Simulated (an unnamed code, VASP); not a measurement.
**InAs: VASP beside the unnamed code**

```
CELL_PARAMETERS angstrom
0.00703 3.05459 3.05459
3.05459 0.00703 3.05459
3.06162 3.06162 0.00000
ATOMIC_POSITIONS crystal
In 0.00038 0.00038 0.99962
As 0.24962 0.24962 0.25038
```

Change from the starting cell: shear_xy strain +0.5%.

Alike in both runs: task single point; functional r2SCAN; k mesh 8 × 8 × 8; occupations fermi-dirac, width 0.02 eV; no spin polarisation.

|  | VASP | unnamed code |
| --- | --- | --- |
| version | VASP 6.6.1 | unnamed code |
| potentials or method | VASP PAW PBE potentials, release 64 (In_d, As) | plane waves, PAW |
| plane-wave cutoff (eV) | 520 | 500 |
| valence electrons in the cell | 18 | 28 |

```csv
,VASP,unnamed code,unnamed code less VASP
pressure (GPa),0.0,0.0,0.00
"traceless stress, the component that is largest in VASP (GPa)",-0.17,-0.17,+0.001
```

VASP's potentials were made for PBE, not for r2SCAN. VASP's potentials hold 18 valence electrons a cell and the unnamed code's 28, so a difference there can come from the potentials and not from the codes.

Run times:

|  | VASP | unnamed code |
| --- | --- | --- |
| wall time | not given | 14 s |
| run on | 1 core | 4 threads |
| processor | Intel Xeon 8259CL | Intel Xeon at 2.5 GHz (Skylake/Cascade Lake) |
| launch command | `mpirun -np 1 vasp_std > vasp.out` | `dft run input.yaml --threads 4 --pin off --max-ram 4608MiB --backend cpu --events-out ev --progress --plain --runs-dir out` |

Each time is that of a single run on a host shared with other jobs, which can slow it. A run may also have computed things that aren't shown. The unnamed code was a development build. These times show the scale of the cost.
